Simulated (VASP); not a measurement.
PtSe2, 3 atoms in the cell. The cell holds a slab with vacuum, 3 atoms: a = 3.566 Å, b = 3.566 Å, c = 18.515 Å, α = 90.00°, β = 90.00°, γ = 120.00°. 

| Quantity | Value |
| --- | --- |
| Program | VASP 6.6.1 |
| Task | single point |
| Functional | PBE |
| Dispersion | D3(BJ) |
| Potentials or basis | VASP PAW PBE potentials, release 64 (Pt, Se) |
| Cutoff | 400 eV |
| k mesh | 9 × 9 × 1 |
| Occupations | gaussian, width 0.1 eV |
| Spin | no spin polarisation |
| Dipole correction | yes |
| Further INCAR settings | ALGO = Normal; EDIFF = 1e-06; NBANDS = 18; NELMDL = -8 |

Potentials or basis: VASP PAW PBE potentials, release 64 (Pt, Se).

Command:

```sh
$ cat potpaw_PBE.64/Pt/POTCAR potpaw_PBE.64/Se/POTCAR > POTCAR
$ mpirun -np 1 vasp_std > vasp.out
```

Hardware: 1 thread of Intel Xeon 8259CL (shared host).

Estimate the wall time of this run.

Run time: 58 s on 1 thread of Intel Xeon 8259CL, on a shared host, peak memory 0.26 GiB. Counts: scf iterations 23, k points 12.
